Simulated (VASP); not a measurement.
A run of VASP 6.6.1 is set up as follows.

Contents of INCAR:

```
ALGO = Normal
EDIFF = 1E-6
ENCUT = 520
GGA = PS
ISIF = 2
ISMEAR = 0
LASPH = T
LCHARG = T
LELF = T
LREAL = F
LVHAR = T
LWAVE = F
NBANDS = 34
NELM = 100
PREC = Accurate
SIGMA = 0.01
```

Contents of KPOINTS:

```
k-points
0
Gamma
  8 8 8
```

POSCAR

```
FeSi
1.0
    4.4035137366      0.0000000000      0.0000000000
    0.0000000000      4.4035137366      0.0000000000
    0.0000000000      0.0000000000      4.4035137366
Fe Si
4 4
Direct
    0.1368551473      0.1368551473      0.1368551473
    0.3631448527      0.8631448527      0.6368551473
    0.6368551473      0.3631448527      0.8631448527
    0.8631448527      0.6368551473      0.3631448527
    0.8409899856      0.8409899856      0.8409899856
    0.6590100144      0.1590100144      0.3409899856
    0.3409899856      0.6590100144      0.1590100144
    0.1590100144      0.3409899856      0.6590100144
```

Potentials or basis: VASP PAW PBE potentials, release 64 (Fe, Si).

Launch:

```bash
$ cat potpaw_PBE.64/Fe/POTCAR potpaw_PBE.64/Si/POTCAR > POTCAR
$ mpirun -np 1 vasp_std > vasp.out
```

Task: Predict the pressure.

Result: 0.6 GPa.

Task: Predict the band gap on the k mesh.

Result: 0.14 eV (least direct gap 0.16 eV).

Task: Estimate the largest force.

Result: 0.047 eV/Å.

Forces in eV/Å, atoms in the order of the input:
```
Fe   0.027  0.027  0.027
Fe  -0.027 -0.027  0.027
Fe   0.027 -0.027 -0.027
Fe  -0.027  0.027 -0.027
Si   0.004  0.004  0.004
Si  -0.004 -0.004  0.004
Si   0.004 -0.004 -0.004
Si  -0.004  0.004 -0.004
```

Caveat: the PAW data sets were made with another functional, which shifts forces and pressure a little. Spin polarisation is off, so any magnetic state and its effect on volume and gap are missing.

The PBEsol single point behind this (8 atoms in its input) took 86 s of wall time on one MPI rank of Intel Xeon Platinum 8488C (Sapphire Rapids). The host was shared, so the time is rough.
